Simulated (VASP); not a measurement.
# AlAs: single point with BLYP+D4

AlAs:

```xyz
2
Lattice="0.0000 2.8304 2.8304 2.8304 0.0000 2.8304 2.8304 2.8304 0.0000" Properties=species:S:1:pos:R:3 pbc="T T T"
As    4.2456    4.2456    4.2456
Al    0.0000    0.0000    0.0000
```

```
Program             : VASP 6.6.1
Task                : single point
Functional          : BLYP
Dispersion          : D4
Potentials or basis : VASP PAW PBE potentials, release 64 (As, Al)
Cutoff              : 500 eV
k mesh              : 8 × 8 × 8
Occupations         : fermi-dirac, width 0.05 eV
Spin                : no spin polarisation
```

```
Pressure                   : 0.4 GPa
Band gap on the k mesh     : 1.69 eV (least direct gap 2.11 eV)
Dispersion energy per atom : -0.639 eV
```

Levels at points of the mesh, in eV from the valence-band top:
```csv
k point,band 1,band 2,band 3,band 4,band 5,band 6,band 7,band 8,band 9
"(0.00, 0.00, 0.00)",-11.84,0.00,0.00,0.00,2.11,4.38,4.38,4.38,9.07
"(0.50, 0.00, 0.00)",-10.45,-5.49,-0.81,-0.81,2.22,4.82,4.82,8.07,11.34
"(0.50, 0.50, 0.00)",-9.91,-5.39,-2.13,-2.13,1.69,2.43,10.39,10.39,11.86
```

Wall time 36 s on 1 thread of Intel Xeon 8259CL, with other jobs on the host, peak memory 0.17 GiB.

Caveat: the PAW data sets were made with another functional, which shifts forces and pressure a little. A k mesh can miss the band edges.
